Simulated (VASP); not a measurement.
A run of VASP 6.6.1 is set up as follows.

Contents of POSCAR:

```
Al3GaN4
1.0
    3.1148907773      0.0000000000      0.0000000000
    0.0000000000      3.1148907773      0.0000000000
    0.0000000000      0.0000000000      8.7888693569
Al N Ga
3 4 1
Direct
    0.0000000000      0.0000000000      0.7537727936
    0.5000000000      0.5000000000      0.0000000000
    0.0000000000      0.0000000000      0.2462272064
    0.0000000000      0.5000000000      0.8767730948
    0.5000000000      0.0000000000      0.1232269052
    0.0000000000      0.5000000000      0.3677958638
    0.5000000000      0.0000000000      0.6322041362
    0.5000000000      0.5000000000      0.5000000000
```

The input INCAR.step1:

```
  ALGO = Normal
  EDIFF = 1E-4
  ENCUT = 520
  GGA = PE
  ISMEAR = 0
  LASPH = True
  LCHARG = False
  LREAL = False
  LWAVE = True
  NBANDS = 31
  NELM = 100
  PREC = Accurate
  SIGMA = 0.01
```

INCAR.step2

```
  ALGO = Normal
  EDIFF = 1E-6
  ENCUT = 520
  ISIF = 2
  ISMEAR = 0
  ISTART = 1
  LASPH = True
  LCHARG = False
  LMIXTAU = True
  LREAL = False
  LWAVE = False
  METAGGA = R2SCAN
  NBANDS = 31
  NELM = 100
  PREC = Accurate
  SIGMA = 0.01
```

File KPOINTS:

```
k-points
0
Gamma
  6 6 4
```

Potentials or basis: VASP PAW PBE potentials, release 64 (Al, N, Ga_d).

Launch:

```sh
$ cat potpaw_PBE.64/Al/POTCAR potpaw_PBE.64/N/POTCAR potpaw_PBE.64/Ga_d/POTCAR > POTCAR
$ cp INCAR.step1 INCAR
$ mpirun -np 1 vasp_std > vasp.out
$ cp INCAR.step2 INCAR
$ mpirun -np 1 vasp_std > vasp.out
```

Question: Predict the pressure.

Answer: 0.0 GPa.

Question: Estimate the largest force.

Answer: 0.094 eV/Å.

Question: Predict the band gap on the k mesh.

Answer: 3.82 eV (least direct gap 3.93 eV).

Forces in eV/Å, atoms in the order of the input:
```
Al   0.000  0.000  0.003
Al   0.000  0.000  0.000
Al   0.000  0.000 -0.003
N    0.000  0.000 -0.001
N    0.000  0.000  0.001
N    0.000  0.000 -0.094
N    0.000  0.000  0.094
Ga   0.000  0.000  0.000
```

Caveat: the PAW data sets were made with another functional, which shifts forces and pressure a little. A k mesh can miss the band edges.

The r2SCAN single point behind this (8 atoms in its input) took 1.8 min on one MPI rank of Intel Xeon 6975P-C (Granite Rapids). The host was shared with other jobs, which can slow a run.
